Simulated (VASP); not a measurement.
# Fe (P4/nmm) in VASP: single point with PBE

Aim: the single point of Fe with PBE.

All numbers are computed with VASP 6.6.1; they aren't measurements. Logs are shortened: lines on timing, memory, paths and dates and some standing lists are left out, and cuts for length are marked.

**1. The cell of the first run**

Symmetry: P4/nmm, No. 129, tetragonal system. The conventional cell has a = 2.877 Å, b = 2.877 Å, c = 2.877 Å, α = 90.00°, β = 90.00°, γ = 90.00°. Fe (site symmetry 4mm) has 14 Fe at 2.46 to 2.88 Å within 3.2 Å.

**2. Single point, PBE, non-collinear spin, typed start**

INCAR reads:

```
SYSTEM = Fe
PREC     = Accurate       ! precision mode
ENCUT    = 600            ! plane-wave cutoff, eV
EDIFF    = 1E-6           ! SCF threshold, eV
ISMEAR   = -1             ! smearing method
SIGMA    = 0.27211386245988 ! smearing width, eV
LREAL    = .FALSE.        ! projectors in reciprocal space
LASPH    = .TRUE.         ! aspherical terms in the spheres
NELM     = 200            ! most SCF steps
ALGO     = Normal         ! electronic algorithm
ISIF     = 2              ! what is computed and relaxed
LWAVE    = .FALSE.        ! write WAVECAR
LCHARG   = .FALSE.        ! write CHGCAR
LNONCOLLINEAR= .TRUE.         ! non-collinear magnetism
MAGMOM   = 0 0 2 0.894 0 1.789 ! initial moments
LORBIT   = 11             ! projections on sites
LMAXMIX  = 4              ! l up to which the mixer works
GGA      = PE             ! functional
NBANDS   = 28             ! bands
GGA_COMPAT= .FALSE.
```

KPOINTS reads:

```
regular mesh
0
G
  2 2 2
  0 0 0
```

POSCAR reads:

```
Fe
1.0
    2.8774640000      0.0000000000      0.0000000000
    0.0000000000      2.8774640000      0.0000000000
    0.0000000000      0.0000000000      2.8774640000
Fe
2
Direct
    0.0000000000      0.0000000000      0.0000000000
    0.5200000000      0.5000000000      0.5000000000
```

Potentials or basis: VASP PAW PBE potentials, release 64 (Fe).

The run is started by

```
$ cat potpaw_PBE.64/Fe/POTCAR > POTCAR
$ mpirun -np 1 vasp_ncl > vasp.out
```

OUTCAR:

```text
SYSTEM = Fe
   PREC = Accurate
   ENCUT = 600
   EDIFF = 1E-6
   ISMEAR = -1
   LREAL = .FALSE.
   LASPH = .TRUE.
   NELM = 200
   ISIF = 2
   LNONCOLLINEAR = .TRUE.
   LORBIT = 11
   GGA = PE

 ion  position               nearest neighbor table
   1  0.000  0.000  0.000-   2 2.46   2 2.46   2 2.46   2 2.46   2 2.53   2 2.53   2 2.53   2 2.53

   2  0.520  0.500  0.500-   1 2.46   1 2.46   1 2.46   1 2.46   1 2.53   1 2.53   1 2.53   1 2.53

  LATTYP: Found a simple cubic cell.
 ALAT       =     2.8774640000

  Lattice vectors:

 A1 = (   2.8774640000,   0.0000000000,   0.0000000000)
 A2 = (   0.0000000000,   2.8774640000,   0.0000000000)
 A3 = (   0.0000000000,   0.0000000000,   2.8774640000)

Analysis of symmetry for initial positions (statically):
=====================================================================
 Subroutine PRICEL returns:
 Original cell was already a primitive cell.

 Routine SETGRP: Setting up the symmetry group for a
 simple cubic supercell.

 Subroutine GETGRP returns: Found 16 space group operations
 (whereof  8 operations were pure point group operations)
 out of a pool of 48 trial point group operations.

The static configuration has the point symmetry C_4v.
 The point group associated with its full space group is D_4h.

Analysis of symmetry for dynamics (positions and initial velocities):
=====================================================================
 Subroutine PRICEL returns:
 Original cell was already a primitive cell.

 Routine SETGRP: Setting up the symmetry group for a
 simple cubic supercell.

 Subroutine GETGRP returns: Found 16 space group operations
 (whereof  8 operations were pure point group operations)
 out of a pool of 48 trial point group operations.

The dynamic configuration has the point symmetry C_4v.
 The point group associated with its full space group is D_4h.

Analysis of structural, dynamic, and magnetic symmetry:
=====================================================================
 Subroutine PRICEL returns:
 Original cell was already a primitive cell.

 Routine SETGRP: Setting up the symmetry group for a
 simple cubic supercell.

 Subroutine GETGRP returns: Found  1 space group operations
 (whereof  1 operations were pure point group operations)
 out of a pool of 48 trial point group operations.

The overall configuration has the point symmetry C_1 .

 Subroutine INISYM returns: Found  1 space group operations
 (whereof  1 operations are pure point group operations),
[... 107 lines left out ...]
   IVDW    =     0    specifies the selected vdW correction
   LEPSILON=     F    determine dielectric tensor
   LRPA    =     F    only Hartree local field effects (RPA)
  energy-cutoff  :      600.00
  volume of cell :       23.82
 maximum number of plane-waves:      1680
 NGX is ok and might be reduce to    24

 number of electron      15.9999986 magnetization       1.0507034     -0.0187697      4.4547306

 number of electron      15.9999986 magnetization       1.0668076      0.0072087      4.5200879

 Free energy of the ion-electron system (eV)
  ---------------------------------------------------
  ext. energy  EPLUGINS =         0.00000000
  ---------------------------------------------------
  free energy    TOTEN  =       -14.99134169 eV

  energy without entropy =      -14.00115314  energy(sigma->0) =      -14.49624741

 E-fermi :   5.7922     XC(G=0): -12.8341

 val. band max:        5.6832347123   @ k =   0.5000   0.0000   0.0000
 cond. band min:       5.8705896651   @ k =   0.0000   0.0000   0.0000
 fundamental gap:      0.1873549529
 Fermi energy:         5.7922264692

 k-point     1 :       0.0000    0.0000    0.0000
  band No.  band energies     occupation
      1      -3.0261      1.00000
      2      -2.4021      1.00000
      3       0.8225      1.00000
      4       0.8347      1.00000
      5       2.6572      0.99999
      6       2.6657      0.99999
[... 237 lines left out ...]
     27      14.5246      0.00000
     28      14.5246      0.00000

------------------------ aborting loop because EDIFF is reached ----------------------------------------

  FORCE on cell =-STRESS in cart. coord.  units (eV):
  Direction    XX          YY          ZZ          XY          YZ          ZX
  --------------------------------------------------------------------------------------
  -------------------------------------------------------------------------------------
  Total        1.3484310      1.4613753      1.4610978     -0.0000004     -0.0000003     -0.0000024
  in kB       90.6796019     98.2749108     98.2562502     -0.0000269     -0.0000203     -0.0001639
  external PRESSURE =      95.7369210 kB  Pullay stress =       0.0000000 kB

 VOLUME and BASIS-vectors are now :
 -----------------------------------------------------------------------------
  energy-cutoff  :      600.00
  volume of cell :       23.82
      direct lattice vectors                 reciprocal lattice vectors
     2.877464000  0.000000000  0.000000000     0.347528240  0.000000000  0.000000000
     0.000000000  2.877464000  0.000000000     0.000000000  0.347528240  0.000000000
     0.000000000  0.000000000  2.877464000     0.000000000  0.000000000  0.347528240

 POSITION                                       TOTAL-FORCE (eV/Angst)
 -----------------------------------------------------------------------------------
      0.00000      0.00000      0.00000         0.150346     -0.000000     -0.000000
      1.49628      1.43873      1.43873        -0.150346      0.000000      0.000000
 -----------------------------------------------------------------------------------
    total drift:                               -0.000091     -0.000000      0.000000

  FREE ENERGIE OF THE ION-ELECTRON SYSTEM (eV)
  ---------------------------------------------------
  free  energy   TOTEN  =       -14.9913416891 eV

  energy  without entropy=      -14.0011531390  energy(sigma->0) =      -14.49624741

 total charge

# of ion       s       p       d       tot
------------------------------------------
    1        0.469   0.505   6.219   7.193
    2        0.469   0.505   6.219   7.193
--------------------------------------------------
tot          0.939   1.009  12.437  14.385

 magnetization (x)

# of ion       s       p       d       tot
------------------------------------------
    1       -0.012   0.017  -0.386  -0.381
    2        0.016   0.036   1.355   1.408
--------------------------------------------------
tot          0.005   0.053   0.969   1.027

 magnetization (y)

# of ion       s       p       d       tot
------------------------------------------
    1       -0.000   0.000   0.002   0.002
    2        0.000   0.000   0.005   0.005
--------------------------------------------------
tot          0.000   0.000   0.007   0.007

 magnetization (z)

# of ion       s       p       d       tot
------------------------------------------
    1        0.013   0.115   2.258   2.386
    2        0.007   0.110   1.847   1.964
--------------------------------------------------
tot          0.020   0.225   4.105   4.350
```

OSZICAR:

```text
N       E                     dE             d eps       ncg     rms          rms(c)
[... 49 lines left out ...]
DAV:  50    -0.149912709192E+02   -0.62700E-04   -0.10988E-05   540   0.142E-01    0.486E-03
DAV:  51    -0.149913240736E+02   -0.53154E-04   -0.13578E-05   692   0.122E-01    0.220E-03
DAV:  52    -0.149913617334E+02   -0.37660E-04   -0.66992E-06   684   0.811E-02    0.214E-03
DAV:  53    -0.149913307230E+02    0.31010E-04   -0.34516E-06   456   0.748E-02    0.195E-03
DAV:  54    -0.149913442936E+02   -0.13571E-04   -0.57064E-07   224   0.343E-02    0.163E-03
DAV:  55    -0.149913407688E+02    0.35248E-05   -0.12929E-07   224   0.805E-03    0.163E-03
DAV:  56    -0.149913416891E+02   -0.92028E-06   -0.64576E-08   224   0.733E-03
   1 F= -.14991342E+02 E0= -.14496247E+02  d E =-.990189E+00  mag=     1.0665     0.0072     4.5187
```

stdout:

```text
POSCAR found type information on POSCAR Fe
 POSCAR found :  1 types and       2 ions
 scaLAPACK will be used
 LDA part: xc-table for (Slater+PW92), standard interpolation
 POSCAR, INCAR and KPOINTS ok, starting setup
 FFT: planning ... GRIDC
 FFT: planning ... GRID_SOFT
 FFT: planning ... GRID
 WAVECAR not read
 entering main loop
```

It took 68 s on 1 thread of Intel Xeon 8481C, shared host; peak memory 0.2 GiB.

Results:

```yaml
Free_energy: -14.9913 eV
Pressure: 9.6 GPa
Largest_force: 0.150 eV/Å
Band_gap_on_the_k_mesh: zero (bands 16 and 17 overlap by 0.39 eV)
Net_moment: 4.64 μB per cell
Valence_electrons_inside_the_program's_atomic_spheres: Fe 7.19
```

Forces in eV/Å, atoms in the order of the input:
```
Fe   0.150  0.000  0.000
Fe  -0.150  0.000  0.000
```

Stress tensor (GPa, compression positive):
```
9.07 0.00 0.00
0.00 9.83 0.00
0.00 0.00 9.83
```

Levels at points of the mesh, in eV from the Fermi level:
```
           k point  band 12  band 13  band 14  band 15  band 16  band 17  band 18  band 19
(0.00, 0.00, 0.00)    -0.86    -0.85    -0.85     0.08     0.08     0.09     1.32     1.35
(0.50, 0.00, 0.00)    -1.26    -1.03    -0.65    -0.38    -0.19    -0.19    -0.17    -0.17
(0.00, 0.50, 0.00)    -1.39    -0.89    -0.89    -0.25    -0.25    -0.21    -0.21    -0.12
(0.00, 0.00, 0.50)    -1.39    -0.89    -0.89    -0.25    -0.25    -0.21    -0.21    -0.12
(0.50, 0.50, 0.00)    -1.22    -0.13    -0.13     0.18     0.18     0.43     0.43     1.22
(0.00, 0.50, 0.50)    -1.22    -0.14    -0.14     0.16     0.16     0.45     0.45     1.18
(0.50, 0.00, 0.50)    -1.22    -0.13    -0.13     0.18     0.18     0.43     0.43     1.22
(0.50, 0.50, 0.50)    -1.89    -1.18    -1.18    -1.18    -1.18     1.69     1.69     1.69
```

Moments on the atoms (μB; x, y, z):
```
Fe  -0.38  0.00  2.39
Fe   1.41  0.01  1.96
```

Caveat: the k points lie up to 1.09 Å⁻¹ apart, too coarse for converged energies, forces and pressures; so wide a smearing shifts energies and pressures.

The gap in the log of VASP goes by the Fermi energy; the results here count the filled bands.